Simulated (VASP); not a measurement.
Mn, 2 atoms in the cell. It takes space group Fd-3m (No. 227, cubic). Conventional cell: a = 5.015 Å, b = 5.015 Å, c = 5.015 Å, α = 90.00°, β = 90.00°, γ = 90.00°. Mn (site symmetry -43m) has 4 Mn at 2.17 Å within 2.9 Å. This isn't the form of Mn at room conditions, which is a 58-atom cubic cell.

| Item | Value |
| --- | --- |
| Program | VASP 6.6.1 |
| Task | single point |
| Functional | BLYP |
| Potentials or basis | VASP PAW PBE potentials, release 64 (Mn_pv) |
| Cutoff | 520 eV |
| k mesh | 11 × 11 × 11 |
| Occupations | fermi-dirac, width 0.05 eV |
| Spin | collinear spin, ferromagnetic start |
| Starting moments | [3.0, 3.0] μB |
| Dipole correction | no |
| Further INCAR settings | ALGO = Normal; EDIFF = 1e-07; NBANDS = 24 |

Potentials or basis: VASP PAW PBE potentials, release 64 (Mn_pv).

Run with:

```bash
$ cat potpaw_PBE.64/Mn_pv/POTCAR > POTCAR
$ mpirun -np 1 vasp_std > vasp.out
```

Hardware: 1 thread of Intel(R) Xeon(R) 6975P-C (Granite Rapids), with other jobs on the host.

Task: How long does it take, and how much memory?

Result: Run time: 66 s on 1 thread of Intel(R) Xeon(R) 6975P-C (Granite Rapids), with other jobs on the host, peak memory 0.2 GiB. Counts: scf iterations 15, k points 56.
